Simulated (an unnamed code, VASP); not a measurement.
# GaAs in VASP and in the unnamed code

```
Ga As
1.0
    -0.02768    2.83013    2.83013
     2.83013   -0.02768    2.83013
     2.83013    2.83013   -0.02768
Ga As
1 1
Direct
  0.99927 0.99927 0.99927
  0.25073 0.25073 0.25073
```

Change from the starting cell: strained cell.

Alike in both runs: task relaxation of the atoms; functional PBEsol; k mesh 9 × 9 × 9; occupations gaussian, width 0.02 eV; no spin polarisation.

```csv
,VASP,unnamed code
version,VASP 6.6.1,unnamed code
potentials or method,"VASP PAW PBE potentials, release 64 (Ga_d, As)","scalar-relativistic, plane waves, PAW"
plane-wave cutoff (eV),450,420
valence electrons in the cell,18,28
```

|  | VASP | unnamed code | unnamed code less VASP |
| --- | --- | --- | --- |
| gap on the k mesh at the Fermi level, each at its own relaxed structure (eV) | 0.25 | 0.24 | -0.012 |

VASP's potentials were made for PBE, not for PBEsol. VASP's potentials hold 18 valence electrons a cell and the unnamed code's 28, so a difference there can come from the potentials and not from the codes. The unnamed code's warnings: stress scf threshold loose.

Time and hardware:

- unnamed code: 6.7 s of wall time on 4 threads of an Arm Neoverse N1, started by `dft run input.yaml --threads 4 --pin off --max-ram 8192MiB --backend cpu --events-out ev --progress --plain --runs-dir out`.

Each time is that of a single run on a host shared with other jobs, which can slow it. The unnamed code's time covers its whole relaxation, of 2 steps. The unnamed code was a development build. These times show the scale of the cost.
